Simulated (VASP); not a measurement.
**HfB: single point with PBEsol**

HfB:

```
CELL_PARAMETERS angstrom
0.00000 2.21760 2.49480
2.21760 0.00000 2.49480
2.21760 2.21760 0.00000
ATOMIC_POSITIONS crystal
Hf 0.50000 0.50000 0.50000
B 0.00000 0.00000 0.00000
```

This cell differs from its parent crystal: strain -0.040 along x and y, +0.080 along z.

- Program: VASP 6.6.1
- Task: single point
- Functional: PBEsol
- Potentials or basis: VASP PAW PBE potentials, release 64 (Hf_pv, B)
- Cutoff: 500 eV
- k mesh: 18 × 18 × 18
- Occupations: gaussian, width 0.15 eV
- Spin: no spin polarisation

```yaml
Pressure: 30.8 GPa
Band_gap_on_the_k_mesh: zero (an odd number of electrons rules out a gap without spin polarisation)
```

Stress tensor (GPa, compression positive):
```
49.94  0.00  0.00
 0.00 49.94  0.00
 0.00  0.00 -7.52
```

Levels at points of the mesh, in eV from the Fermi level:
| k point | band 4 | band 5 | band 6 | band 7 | band 8 | band 9 | band 10 | band 11 |
| --- | --- | --- | --- | --- | --- | --- | --- | --- |
| (0.00, 0.00, 0.00) | -9.59 | 1.22 | 2.69 | 2.69 | 3.01 | 3.48 | 4.29 | 4.29 |
| (0.50, 0.00, 0.00) | -5.07 | -3.88 | -1.76 | -1.30 | 6.19 | 6.94 | 7.87 | 8.29 |
| (0.50, 0.50, 0.00) | -7.01 | -1.75 | -1.10 | 3.04 | 3.04 | 6.20 | 7.79 | 7.79 |
| (0.50, 0.00, 0.50) | -6.69 | -1.17 | -0.33 | 1.93 | 2.45 | 5.86 | 6.87 | 8.67 |

Wall time 100 s on 1 thread of Intel Xeon 8481C, on a shared host, peak memory 0.28 GiB.

Caveat: the cell differs from its parent crystal (strain -0.040 along x and y, +0.080 along z); the stress differs along the axes, from -8 to 50 GPa; the PAW data sets were made with another functional, which shifts forces and pressure a little; spin-orbit coupling is left out, which moves the levels of the heavy elements; an odd number of electrons without spin polarisation forces a metal; a magnetic or distorted state may lie lower.
